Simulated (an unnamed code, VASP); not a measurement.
## One calculation of BaTiO3, two programs

Contents of POSCAR:

```
BaTiO3
1.0
    3.9939696187      0.0000000000      0.0000000000
    0.0000000000      3.9939696187      0.0000000000
    0.0000000000      0.0000000000      3.9941038410
Ba Ti O
1 1 3
Direct
    0.0000000000      0.0000000000      0.0000000000
    0.5000000000      0.5000000000      0.5000000000
    0.5199174056      0.4800825944      0.0000000000
    0.5199174056     -0.0199174056      0.5000000000
    0.0199174056      0.4800825944      0.5000000000
```

The input INCAR.step1:

```
PREC = Accurate
ENCUT = 520
ISMEAR = 0
SIGMA = 0.05
LREAL = False
LASPH = True
NELM = 80
NBANDS = 28
GGA = PE
ALGO = Normal
EDIFF = 1E-4
LWAVE = True
LCHARG = False
```

The input INCAR.step2:

```
PREC = Accurate
ENCUT = 520
EDIFF = 1E-6
ISMEAR = 0
SIGMA = 0.05
LREAL = False
LASPH = True
NELM = 80
ALGO = Normal
ISIF = 2
LWAVE = False
LCHARG = True
METAGGA = R2SCAN
LMIXTAU = True
LELF = True
LVHAR = True
NBANDS = 28
ISTART = 1
```

KPOINTS

```
regular mesh
0
Gamma
  8 8 8
```

Input for the unnamed code:

```yaml
crystal:
  lattice:
    - [3.9939696187, 0.0, 0.0]
    - [0.0, 3.9939696187, 0.0]
    - [0.0, 0.0, 3.994103841]
  atoms:
    - { symbol: Ba, position: [0.0, 0.0, 0.0] }
    - { symbol: Ti, position: [0.5, 0.5, 0.5] }
    - { symbol: O, position: [0.5199174056, 0.4800825944, 0.0] }
    - { symbol: O, position: [0.5199174056, -0.0199174056, 0.5] }
    - { symbol: O, position: [0.0199174056, 0.4800825944, 0.5] }
basis:
  ecutwfc: 500
kpoints:
  mp_grid: { grid: [8, 8, 8] }
hamiltonian:
  xc: r2scan
scf:
  occupations: { method: gaussian, width: 0.05 }
output:
  forces: true
  stress: true
  eigenvalues: true
```

Change from the starting cell: all O atoms moved +0.113 Å, as atom 3 along Cartesian [1 -1 0].

Alike in both runs: task single point; functional r2SCAN; k mesh 8 × 8 × 8; occupations gaussian, width 0.05 eV; no spin polarisation.

```csv
,VASP,unnamed code
version,VASP 6.6.1,unnamed code
potentials or method,"VASP PAW PBE potentials, release 64 (Ba_sv, Ti_sv, O)","scalar-relativistic, plane waves, PAW"
plane-wave cutoff (eV),520,500
valence electrons in the cell,40,40
```

```tsv
	VASP	unnamed code	unnamed code less VASP
gap on the k mesh at the Fermi level (eV)	2.30	2.32	+0.020
least direct gap on the mesh (eV)	2.55	2.52	-0.022
pressure (GPa)	3.0	0.9	-2.05
traceless stress, the component that is largest in VASP (GPa)	-0.66	-0.60	+0.060
rms of the force components (eV/Å)	0.172	0.177	+0.0052
```

VASP's potentials were made for PBE, not for r2SCAN. Atom by atom the forces differ by 0.037 eV/Å (rms over components). The functional is the same, so the differences come from potentials, cutoffs and numerics.

Spin-orbit coupling is off throughout.

Time and hardware:

|  | unnamed code | VASP |
| --- | --- | --- |
| wall time | 23 s | not given |
| run on | 1 thread | 1 core |
| processor | Intel Xeon 6975P-C (Granite Rapids) | Intel Xeon 8481C |
| launch command | `dft run input.yaml --threads 1 --pin off --max-ram 2560MiB --backend cpu --events-out ev --progress --plain --runs-dir out` | `mpirun -np 1 vasp_std > vasp.out` |

Each time is that of a single run on a host shared with other jobs, which can slow it. A run may also have computed things that aren't shown. The unnamed code was a development build.
